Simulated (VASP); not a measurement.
# Ca2F (CdCl2 type): single point with PBE

Crystal: Ca2F (CdCl2 type).

```
F Ca
1.0
     1.87359   -1.08172    6.40095
     0.00000    2.16344    6.40095
    -1.87359   -1.08172    6.40095
F Ca
1 2
Direct
  0.00000 0.00000 0.00000
  0.24758 0.24758 0.24758
  0.75242 0.75242 0.75242
```

* Program: VASP 6.6.1
* Task: single point
* Functional: PBE
* Potentials or basis: VASP PAW PBE potentials, release 64 (F, Ca_sv)
* Cutoff: 600 eV
* k mesh: 11 × 11 × 11
* Occupations: fermi-dirac, width 0.05 eV
* Spin: no spin polarisation

```yaml
Pressure: 0.0 GPa
Largest_force: 0.005 eV/Å
Band_gap_on_the_k_mesh: zero (an odd number of electrons rules out a gap without spin polarisation)
```

Forces on the atoms (eV/Å):
```
F    0.000  0.000  0.000
Ca   0.000  0.000 -0.005
Ca   0.000  0.000  0.005
```

Levels at points of the mesh, in eV from the Fermi level:
```
           k point  band 11  band 12  band 13  band 14  band 15  band 16  band 17  band 18
(0.00, 0.00, 0.00)    -6.89    -6.89    -3.65    -0.47     0.88     1.75     2.05     2.05
```

Wall time 18 min on 1 thread of Oxide Virtual Turin-like Processor, with other jobs on the host, peak memory 0.52 GiB.
